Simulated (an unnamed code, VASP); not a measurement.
## One calculation of WS2, two programs

INCAR

```
  ALGO = Normal
  DIPOL = 0.5 0.5 0.624
  EDIFF = 1E-6
  ENCUT = 400
  GGA = PS
  GGA_COMPAT = False
  IDIPOL = 3
  ISIF = 2
  ISMEAR = 0
  IVDW = 13
  LASPH = True
  LCHARG = False
  LDIPOL = True
  LREAL = False
  LWAVE = False
  NBANDS = 49
  NELM = 120
  NELMDL = -8
  PREC = Accurate
  SIGMA = 0.04
```

KPOINTS

```
k-points
0
Gamma
  9 9 1
```

Contents of POSCAR:

```
WS2
1.0
    0.0000000285      5.4225971404      0.0000000000
   -4.6961068924     -2.7112985455      0.0000000000
    0.0000000000      0.0000000000     24.4930624751
S W
6 3
Direct
    0.3333276325      0.8332555264      0.5595082890
   -0.0000721061      0.1666723675      0.5595082890
    0.6667444736      0.5000721061      0.5595082890
    0.3332925836      0.8333859969      0.6884466661
    0.0000934133      0.1667074164      0.6884466661
    0.6666140031      0.4999065867      0.6884466661
    0.6667243350      0.1666513970      0.6244452461
    0.3333486030      0.5000729380      0.6244452461
   -0.0000729380      0.8332756650      0.6244452461
```

Input for the unnamed code:

```yaml
crystal:
  lattice:
    - [2.85e-08, 5.4225971404, 0.0]
    - [-4.6961068924, -2.7112985455, 0.0]
    - [0.0, 0.0, 24.4930624751]
  atoms:
    - { symbol: S, position: [0.3333276325, 0.8332555264, 0.559508289] }
    - { symbol: S, position: [-7.21061e-05, 0.1666723675, 0.559508289] }
    - { symbol: S, position: [0.6667444736, 0.5000721061, 0.559508289] }
    - { symbol: W, position: [0.666724335, 0.166651397, 0.6244452461] }
    - { symbol: W, position: [0.333348603, 0.500072938, 0.6244452461] }
    - { symbol: W, position: [-7.2938e-05, 0.833275665, 0.6244452461] }
    - { symbol: S, position: [0.3332925836, 0.8333859969, 0.6884466661] }
    - { symbol: S, position: [9.34133e-05, 0.1667074164, 0.6884466661] }
    - { symbol: S, position: [0.6666140031, 0.4999065867, 0.6884466661] }
basis:
  ecutwfc: 420
kpoints:
  mp_grid: { grid: [9, 9, 1] }
hamiltonian:
  xc: pbesol
  dispersion: d4
  pseudopotentials: { kind: paw, paw: { folder: soft_1 } }
scf:
  occupations: { method: gaussian, width: 0.04 }
  n_extra_bands: 9
  max_iter: 160
output:
  forces: true
  eigenvalues: true
  write_density: true
  write_potential: true
  elf: true
  volumetric_format: npy
efield:
  axis: 3
  dipole_correction: true
```

Alike in both runs: task single point; functional PBEsol; dispersion D4; k mesh 9 × 9 × 1; occupations gaussian, width 0.04 eV; no spin polarisation.

```csv
,VASP,unnamed code
version,VASP 6.6.1,unnamed code
potentials or method,"VASP PAW PBE potentials, release 64 (S, W_sv)","scalar-relativistic, plane waves, PAW"
plane-wave cutoff (eV),400,420
valence electrons in the cell,78,78
```

|  | VASP | unnamed code | unnamed code less VASP |
| --- | --- | --- | --- |
| gap on the k mesh at the Fermi level (eV) | 2.00 | 2.00 | 0.000 |
| least direct gap on the mesh (eV) | 2.03 | 2.03 | -0.004 |
| rms of the force components (eV/Å) | 0.172 | 0.176 | +0.0039 |

VASP's potentials were made for PBE, not for PBEsol, and the unnamed code warns of the same on its side. The unnamed code's warnings: xc potential rough in thin density.

Neither program's run includes spin-orbit coupling.

Cost of the runs:

|  | unnamed code | VASP |
| --- | --- | --- |
| wall time | 27 s | not given |
| run on | 4 threads | 1 core |
| processor | AMD EPYC 7R43 (Zen 3) | Intel Xeon Platinum 8375C (Ice Lake) |
| launch command | `dft run input.yaml --threads 4 --pin off --max-ram 12288MiB --backend cpu --events-out ev --progress --plain --runs-dir out` | `mpirun -np 1 vasp_std > vasp.out` |

Each run was timed once on a shared host, so it is rough. A run may also have computed things that aren't shown. The unnamed code was a development build. These times show the scale of the cost.
